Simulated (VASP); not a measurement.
# SnO in VASP: a series of runs

SnO is run at these levels: PBE; tasks: single point.

Everything below comes from runs of VASP 6.6.1. Logs are shortened: lines on timing, memory, paths and dates and some standing lists are left out, and cuts for length are marked.

**1. The cell of the first run**

It takes space group P4/nmm (No. 129, tetragonal). The conventional cell has a = 3.814 Å, b = 3.814 Å, c = 4.887 Å, α = 90.00°, β = 90.00°, γ = 90.00°. Within 2.9 Å of Sn (site symmetry 4mm) lie 4 O at 2.23 Å. Within 2.9 Å of O (site symmetry -4m2) lie 4 Sn at 2.23 Å and 4 O at 2.70 Å.

**2. Single point, PBE**

File INCAR:

```
ALGO = Normal
EDIFF = 1E-6
ENCUT = 1340
GGA = PE
GGA_COMPAT = F
ISIF = 2
ISMEAR = 0
LASPH = T
LCHARG = F
LREAL = F
LWAVE = F
NBANDS = 28
NELM = 120
PREC = Accurate
SIGMA = 0.02
```

File KPOINTS:

```
k-points
0
Gamma
  7 7 5
```

File POSCAR:

```
SnO
1.0
    3.8136952200      0.0000000000      0.0000000000
    0.0000000000      3.8136952200      0.0000000000
    0.0000000000      0.0000000000      4.8869133000
Sn O
2 2
Direct
    0.5000000000      0.0000000000      0.7646261400
    0.0000000000      0.5000000000      0.2353738600
    0.0000000000      0.0000000000      0.0000000000
    0.5000000000      0.5000000000      0.0000000000
```

Potentials or basis: VASP PAW PBE potentials, release 64 (Sn_d, O_h).

On the command line:

```console
cat potpaw_PBE.64/Sn_d/POTCAR potpaw_PBE.64/O_h/POTCAR > POTCAR
mpirun -np 1 vasp_std > vasp.out
```

OUTCAR:

```text
EDIFF = 1E-6
   ENCUT = 1340
   GGA = PE
   ISIF = 2
   ISMEAR = 0
   LASPH = T
   LREAL = F
   NELM = 120
   PREC = Accurate

 ion  position               nearest neighbor table
   1  0.500  0.000  0.765-   3 2.23   4 2.23   4 2.23   3 2.23   2 3.54   2 3.54   2 3.54   2 3.54
                             2 3.74   2 3.74   2 3.74   2 3.74
   2  0.000  0.500  0.235-   3 2.23   4 2.23   3 2.23   4 2.23   1 3.54   1 3.54   1 3.54   1 3.54
                             1 3.74   1 3.74   1 3.74   1 3.74
   3  0.000  0.000  0.000-   1 2.23   2 2.23   2 2.23   1 2.23
   4  0.500  0.500  0.000-   1 2.23   2 2.23   1 2.23   2 2.23

  LATTYP: Found a simple tetragonal cell.
 ALAT       =     3.8136952200
 C/A-ratio  =     1.2814116016

  Lattice vectors:

 A1 = (   3.8136952200,   0.0000000000,   0.0000000000)
 A2 = (   0.0000000000,   3.8136952200,   0.0000000000)
 A3 = (   0.0000000000,   0.0000000000,   4.8869133000)

Analysis of symmetry for initial positions (statically):
=====================================================================
 Subroutine PRICEL returns:
 Original cell was already a primitive cell.

 Routine SETGRP: Setting up the symmetry group for a
 simple tetragonal supercell.

 Subroutine GETGRP returns: Found 16 space group operations
 (whereof  8 operations were pure point group operations)
 out of a pool of 16 trial point group operations.

The static configuration has the point symmetry D_2d.
 The point group associated with its full space group is D_4h.

Analysis of symmetry for dynamics (positions and initial velocities):
=====================================================================
 Subroutine PRICEL returns:
 Original cell was already a primitive cell.

 Routine SETGRP: Setting up the symmetry group for a
 simple tetragonal supercell.

 Subroutine GETGRP returns: Found 16 space group operations
 (whereof  8 operations were pure point group operations)
 out of a pool of 16 trial point group operations.

The dynamic configuration has the point symmetry D_2d.
 The point group associated with its full space group is D_4h.

 Subroutine INISYM returns: Found 16 space group operations
 (whereof  8 operations are pure point group operations),
 and found     1 'primitive' translations

----------------------------------------------------------------------------------------

                                     Primitive cell

  volume of cell :      71.0766

  direct lattice vectors                    reciprocal lattice vectors
     3.813695220  0.000000000  0.000000000     0.262212878  0.000000000  0.000000000
     0.000000000  3.813695220  0.000000000     0.000000000  0.262212878  0.000000000
     0.000000000  0.000000000  4.886913300     0.000000000  0.000000000  0.204628144

  length of vectors
     3.813695220  3.813695220  4.886913300     0.262212878  0.262212878  0.204628144

  position of ions in fractional coordinates (direct lattice)
     0.500000000  0.000000000  0.764626140
     0.000000000  0.500000000  0.235373860
     0.000000000  0.000000000  0.000000000
     0.500000000  0.500000000  0.000000000

  ion indices of the primitive-cell ions
   primitive index   ion index
                 1           1
                 2           2
                 3           3
                 4           4

----------------------------------------------------------------------------------------

 KPOINTS: k-points

Automatic generation of k-mesh.
 Grid dimensions read from file:
 generate k-points for:    7    7    5

 Generating k-lattice:

  Cartesian coordinates                     Fractional coordinates (reciprocal lattice)
     0.037458983  0.000000000  0.000000000     0.142857143  0.000000000  0.000000000
     0.000000000  0.037458983  0.000000000     0.000000000  0.142857143  0.000000000
     0.000000000  0.000000000  0.040925629     0.000000000  0.000000000  0.200000000

  Length of vectors
     0.037458983  0.037458983  0.040925629

  Shift w.r.t. Gamma in fractional coordinates (k-lattice)
     0.000000000  0.000000000  0.000000000

 Subroutine IBZKPT returns following result:
 ===========================================

 Found     30 irreducible k-points:

 Following reciprocal coordinates:
            Coordinates               Weight
  0.000000  0.000000  0.000000      1.000000
  0.142857  0.000000  0.000000      4.000000
  0.285714  0.000000  0.000000      4.000000
  0.428571  0.000000  0.000000      4.000000
  0.142857  0.142857  0.000000      4.000000
  0.285714  0.142857  0.000000      8.000000
[... 16 lines left out ...]
  0.285714  0.000000  0.400000      8.000000
  0.428571  0.000000  0.400000      8.000000
 [... further k-points ...]
   k-points           NKPTS =     30   k-points in BZ     NKDIM =     30   number of bands    NBANDS=     28
   number of dos      NEDOS =    301   number of ions     NIONS =      4
   total plane-waves  NPLWV = 138240
   dimension x,y,z NGX =    48 NGY =   48 NGZ =   60
   dimension x,y,z NGXF=    96 NGYF=   96 NGZF=  120
   ions per type =               2   2
   NGX,Y,Z   is equivalent  to a cutoff of  20.92, 20.92, 20.41 a.u.
   NGXF,Y,Z  is equivalent  to a cutoff of  41.85, 41.85, 40.82 a.u.
 SYSTEM =  unknown system
   PREC   = accura    normal or accurate (medium, high low for compatibility)
   ISTART =      0    job   : 0-new  1-cont  2-samecut
   ICHARG =      2    charge: 1-file 2-atom 10-const
   ISPIN  =      1    spin polarized calculation?
   LNONCOLLINEAR =      F non collinear calculations
   LSORBIT =      F    spin-orbit coupling
   LASPH  =      T    aspherical Exc in radial PAW
   ENCUT  = 1340.0 eV  98.49 Ry    9.92 a.u.  11.38 11.38 14.59*2*pi/ulx,y,z
   NELM   =    120;   NELMIN=  2; NELMDL= -5     # of ELM steps
   EDIFF  = 0.1E-05   stopping-criterion for ELM
   LREAL  =      F    real-space projection
   EDIFFG = 0.1E-04   stopping-criterion for IOM
   NSW    =      0    number of steps for IOM
   IBRION =     -1    ionic relax: 0-MD 1-quasi-New 2-CG
   NFREE  =      0    steps in history (QN), initial steepest desc. (CG)
   ISIF   =      2    stress and relaxation
   ISYM   =      2    0-nonsym 1-usesym 2-fastsym
   POTIM  = 0.5000    time-step for ionic-motion
   TEBEG  =    0.0;   TEEND  =   0.0 temperature during run
   PSTRESS=    0.0 pullay stress
   NELECT =      40.0000    total number of electrons
   NUPDOWN=      -1.0000    fix difference up-down
   EMIN   =  10.00;   EMAX   =-10.00  energy-range for DOS
   EFERMI =   0.00;   METHOD = LEGACY
   ISMEAR =     0;   SIGMA  =   0.02  broadening in eV -4-tet -1-fermi 0-gaus
   EFERMI_NEDOS =   21; number of points for ismear=-14 and -15
   IALGO  =     38    algorithm
   IMIX   =      4    mixing-type and parameters
     AMIX     =   0.40;   BMIX     =  1.00
     AMIX_MAG =   1.60;   BMIX_MAG =  1.00
  volume/ion in A,a.u.               =      17.77       119.91
  Fermi-wavevector in a.u.,A,eV,Ry     =   1.351614  2.554180 24.855939  1.826860
  Thomas-Fermi vector in A             =   2.479021
   LORBIT       =      0    0 simple, 1 ext, 2 COOP (PROOUT), +10 PAW based schemes
   GGA     = PE    functional components
   LHFCALC =     F    Hartree Fock is set to
   AEXX    =    0.0000 exact exchange contribution
   IVDW    =     0    specifies the selected vdW correction
   LEPSILON=     F    determine dielectric tensor
   LRPA    =     F    only Hartree local field effects (RPA)
 non-spin polarized calculation
 Gauss-broadening in eV      SIGMA  =   0.02
  energy-cutoff  :     1340.00
  volume of cell :       71.08
 maximum number of plane-waves:      7954
 NGX is ok and might be reduce to    48

 number of electron      40.0000002 magnetization

 Free energy of the ion-electron system (eV)
  ---------------------------------------------------
  ext. energy  EPLUGINS =         0.00000000
  ---------------------------------------------------
  free energy    TOTEN  =       -22.70110125 eV

  energy without entropy =      -22.70110125  energy(sigma->0) =      -22.70110125

 E-fermi :   7.3455     XC(G=0): -10.1743

 val. band max:        7.2230528125   @ k =   0.0000   0.0000   0.0000
 cond. band min:       7.6084940676   @ k =   0.4286   0.4286   0.0000
 fundamental gap:      0.3854412550
 Fermi energy:         7.3455142577

 k-point     1 :       0.0000    0.0000    0.0000
  band No.  band energies     occupation
      1     -14.7790      2.00000
      2     -14.3440      2.00000
      3     -14.3438      2.00000
      4     -14.3438      2.00000
      5     -14.3016      2.00000
      6     -14.2916      2.00000
[... 20 lines left out ...]
     27      14.0095      0.00000
     28      14.4408      0.00000

 k-point     2 :       0.1429    0.0000    0.0000
  band No.  band energies     occupation
      1     -14.7680      2.00000
      2     -14.3497      2.00000
      3     -14.3399      2.00000
      4     -14.3394      2.00000
      5     -14.3051      2.00000
      6     -14.3035      2.00000
[... 20 lines left out ...]
     27      14.2529      0.00000
     28      15.9049      0.00000

 k-point     3 :       0.2857    0.0000    0.0000
  band No.  band energies     occupation
      1     -14.7373      2.00000
      2     -14.4737      2.00000
      3     -14.3285      2.00000
      4     -14.3283      2.00000
      5     -14.3079      2.00000
      6     -14.3076      2.00000
[... 20 lines left out ...]
     27      14.6245      0.00000
     28      18.1056      0.00000

 k-point     4 :       0.4286    0.0000    0.0000
  band No.  band energies     occupation
      1     -14.6849      2.00000
      2     -14.5991      2.00000
      3     -14.3178      2.00000
      4     -14.3132      2.00000
      5     -14.3122      2.00000
      6     -14.3036      2.00000
[... 578 lines left out ...]
     27      15.1983      0.00000
     28      16.1358      0.00000

 k-point    23 :       0.2857    0.0000    0.4000
  band No.  band energies     occupation
      1     -14.7348      2.00000
      2     -14.4975      2.00000
      3     -14.3367      2.00000
      4     -14.3187      2.00000
      5     -14.3124      2.00000
      6     -14.3106      2.00000
[... 20 lines left out ...]
     27      15.5403      0.00000
     28      17.5776      0.00000

 k-point    24 :       0.4286    0.0000    0.4000
  band No.  band energies     occupation
      1     -14.6927      2.00000
      2     -14.6163      2.00000
      3     -14.3415      2.00000
      4     -14.3352      2.00000
      5     -14.3041      2.00000
      6     -14.3019      2.00000
[... 20 lines left out ...]
     27      15.9679      0.00000
     28      16.7598      0.00000

 [... further k-points ...]

------------------------ aborting loop because EDIFF is reached ----------------------------------------

  FORCE on cell =-STRESS in cart. coord.  units (eV):
  Direction    XX          YY          ZZ          XY          YZ          ZX
  --------------------------------------------------------------------------------------
  -------------------------------------------------------------------------------------
  Total        1.8094861      1.8094861      1.4036747      0.0000000      0.0000000      0.0000000
  in kB       40.7886398     40.7886398     31.6410188      0.0000000      0.0000000      0.0000000
  external PRESSURE =      37.7394328 kB  Pullay stress =       0.0000000 kB

 VOLUME and BASIS-vectors are now :
 -----------------------------------------------------------------------------
  energy-cutoff  :     1340.00
  volume of cell :       71.08
      direct lattice vectors                 reciprocal lattice vectors
     3.813695220  0.000000000  0.000000000     0.262212878  0.000000000  0.000000000
     0.000000000  3.813695220  0.000000000     0.000000000  0.262212878  0.000000000
     0.000000000  0.000000000  4.886913300     0.000000000  0.000000000  0.204628144

 POSITION                                       TOTAL-FORCE (eV/Angst)
 -----------------------------------------------------------------------------------
      1.90685      0.00000      3.73666         0.000000      0.000000     -0.446642
      0.00000      1.90685      1.15025        -0.000000      0.000000      0.446642
      0.00000      0.00000      0.00000         0.000000      0.000000      0.000000
      1.90685      1.90685      0.00000        -0.000000      0.000000      0.000000
 -----------------------------------------------------------------------------------
    total drift:                                0.000000      0.000000     -0.000000

  FREE ENERGIE OF THE ION-ELECTRON SYSTEM (eV)
  ---------------------------------------------------
  free  energy   TOTEN  =       -22.7011012539 eV

  energy  without entropy=      -22.7011012539  energy(sigma->0) =      -22.70110125
```

Wall time 2.8 min (1 thread of Intel Xeon Platinum 8259CL at 2.50GHz (Skylake/Cascade Lake), shared host); peak memory 0.48 GiB.

What came out:

| Property | Result |
| --- | --- |
| Free energy | -22.7011 eV |
| Pressure | 3.8 GPa |
| Largest force | 0.447 eV/Å |
| Band gap on the k mesh | 0.39 eV (least direct gap 2.05 eV) |

Forces on the atoms (eV/Å):
```
Sn   0.000  0.000 -0.447
Sn   0.000  0.000  0.447
O    0.000  0.000  0.000
O    0.000  0.000  0.000
```

Stress tensor (GPa, compression positive):
```
4.08 0.00 0.00
0.00 4.08 0.00
0.00 0.00 3.16
```

Caveat: the cell stands under pressure; semilocal functionals underestimate gaps, and a narrow one can read as zero; spin-orbit coupling is left out, which moves the levels of the heavy elements. A k mesh can miss the band edges.

**3. Single point, PBE**

File INCAR:

```
PREC     = Accurate       # precision mode
ENCUT    = 1340           # plane-wave cutoff, eV
EDIFF    = 1E-6           # SCF threshold, eV
ISMEAR   = 0              # smearing method
SIGMA    = 0.02           # smearing width, eV
LREAL    = F              # projectors in reciprocal space
LASPH    = T              # aspherical terms in the spheres
NELM     = 120            # most SCF steps
ALGO     = Normal         # electronic algorithm
ISIF     = 2              # what is computed and relaxed
LWAVE    = F              # write WAVECAR
LCHARG   = T              # write CHGCAR
GGA      = PE             # functional
LELF     = T              # ELF
LVHAR    = T            
NBANDS   = 28             # bands
GGA_COMPAT= F
```

File KPOINTS:

```
regular mesh
0
Gamma
  7 7 5
```

POSCAR, as its differences from that of step 2:

```diff
@@ -9,3 +9,3 @@
     0.5000000000      0.0000000000      0.7646261400
-    0.0000000000      0.5000000000      0.2353738600
+    0.0000000000      0.5000000000      0.2374201414
     0.0000000000      0.0000000000      0.0000000000
```

Potentials or basis: VASP PAW PBE potentials, release 64 (Sn_d, O_h).

On the command line:

```console
cat potpaw_PBE.64/Sn_d/POTCAR potpaw_PBE.64/O_h/POTCAR > POTCAR
mpirun -np 1 vasp_std > vasp.out
```

Wall time 2 min (1 thread of Intel Xeon 6975P-C (Granite Rapids), shared host); peak memory 0.47 GiB.

It converged, with:

```
Free energy            : -22.7049 eV
Pressure               : 3.5 GPa
Largest force          : 0.386 eV/Å
Band gap on the k mesh : 0.35 eV (least direct gap 2.05 eV)
```

Forces in eV/Å, atoms in the order of the input:
```
Sn   0.000  0.000 -0.386
Sn   0.000  0.000  0.313
O    0.000  0.000  0.036
O    0.000  0.000  0.036
```

Stress tensor (GPa, compression positive):
```
3.81 0.00 0.00
0.00 3.81 0.00
0.00 0.00 2.75
```

Levels at points of the mesh, in eV from the valence-band top:
```csv
k point,band 18,band 19,band 20,band 21,band 22,band 23
"(0.00, 0.00, 0.00)",-3.15,-3.15,0.00,2.05,4.30,4.70
```

Caveat: the cell stands under pressure; semilocal functionals underestimate gaps, and a narrow one can read as zero; spin-orbit coupling is left out, which moves the levels of the heavy elements.
